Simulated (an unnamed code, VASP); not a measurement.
## One calculation of Ge, two programs

```
CELL_PARAMETERS angstrom
1.47743 -2.64817 0.00000
1.47743 2.64817 0.00000
0.00000 0.00000 4.68599
ATOMIC_POSITIONS crystal
Ge 0.65263 0.34737 0.25000
Ge 0.34737 0.65263 0.75000
```

Alike in both runs: functional PBEsol; k mesh 12 × 12 × 7; occupations fermi-dirac, width 0.1 eV; no spin polarisation.

The unnamed code relaxed the structure, and its values are those at the end. VASP's run is a single point on that final structure, the one shown.

```csv
,VASP,unnamed code
version,VASP 6.6.1,unnamed code
potentials or method,"VASP PAW PBE potentials, release 64 (Ge_d)","plane waves, PAW"
plane-wave cutoff (eV),520,420
valence electrons in the cell,28,28
```

|  | VASP | unnamed code | unnamed code less VASP |
| --- | --- | --- | --- |
| gap on the k mesh at the Fermi level (eV) | none | none | - |
| pressure (GPa) | 0.0 | 0.0 | -0.05 |

VASP's potentials were made for PBE, not for PBEsol. A gap of «none» marks a metal or a gap that the smearing closes.

How long it took:

|  | unnamed code | VASP |
| --- | --- | --- |
| wall time | 65 s | not given |
| run on | 1 thread | 1 core |
| processor | Arm Neoverse V1 | Intel Xeon 8259CL |
| launch command | `dft run input.yaml --threads 1 --pin off --max-ram 3072MiB --backend cpu --events-out ev --progress --plain --runs-dir out` | `mpirun -np 1 vasp_std > vasp.out` |

Each time is that of a single run on a shared host, so it is rough. The unnamed code's time covers its whole relaxation, of 13 steps. The unnamed code was a development build. These times show the scale of the cost.
